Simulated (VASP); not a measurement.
Set up this calculation in VASP 6.6.1, as the native input.

| Quantity | Value |
| --- | --- |
| Task | single point |
| Functional | LDA |
| Potentials or basis | VASP PAW LDA potentials, release 64 (Si, O) |
| Cutoff | 520 eV |
| k mesh | 4 × 4 × 4 |
| Occupations | gaussian, width 0.02 eV |
| Spin | no spin polarisation |
| Dipole correction | no |
| Further INCAR settings | LREAL = Auto; ALGO = Normal; EDIFF = 1e-06; NBANDS = 63 |

The structure of SiO2 lies in POSCAR:

```
SiO2
1.0
    5.3619939815      0.0000000000      0.0000000000
    0.0000000000      7.8217925212      0.0000000000
    0.0000000000      0.0000000000      8.1937497018
Si O
6 12
Direct
    0.2500000000      0.2008883499      0.1083518074
    0.7500000000      0.7991116501      0.8916481926
    0.7500000000      0.2008883499      0.8916481926
    0.2500000000      0.7991116501      0.1083518074
    0.2500000000      0.5000000000      0.3833361316
    0.7500000000      0.5000000000      0.6166638684
    0.0000000000      0.2353803970      0.0000000000
    0.5000000000      0.7646196030      0.0000000000
    0.0000000000      0.7646196030      0.0000000000
    0.5000000000      0.2353803970      0.0000000000
    0.2500000000      0.0000000000      0.1644963520
    0.7500000000      0.0000000000      0.8355036480
    0.2500000000      0.3304255802      0.2649989088
    0.7500000000      0.6695744198      0.7350010912
    0.7500000000      0.3304255802      0.7350010912
    0.2500000000      0.6695744198      0.2649989088
    0.5000000000      0.5000000000      0.5000000000
    0.0000000000      0.5000000000      0.5000000000
```

One way to write it, as run:

INCAR

```
SYSTEM = SiO2
PREC = Accurate ; ENCUT = 520
EDIFF = 1E-6 ; ISMEAR = 0
SIGMA = 0.02 ; LREAL = Auto
LASPH = .True. ; NELM = 60
ALGO = Normal ; ISIF = 2
LWAVE = .False. ; LCHARG = .False.
NBANDS = 63
```

KPOINTS

```
Automatic mesh
0
Gamma
  4 4 4
  0 0 0
```

Potentials or basis: VASP PAW LDA potentials, release 64 (Si, O).

The run is started by

```sh
$ cat potpaw_LDA.64/Si/POTCAR potpaw_LDA.64/O/POTCAR > POTCAR
$ mpirun -np 1 vasp_std > vasp.out
```

Results of the run:

```yaml
Pressure: -8.2 GPa
Largest_force: 0.045 eV/Å
Band_gap_on_the_k_mesh: 5.15 eV
```

Caveat: the cell stands under tension.

It took 21 min on 1 thread of Intel Xeon 8481C, on a shared host, peak memory 0.52 GiB.
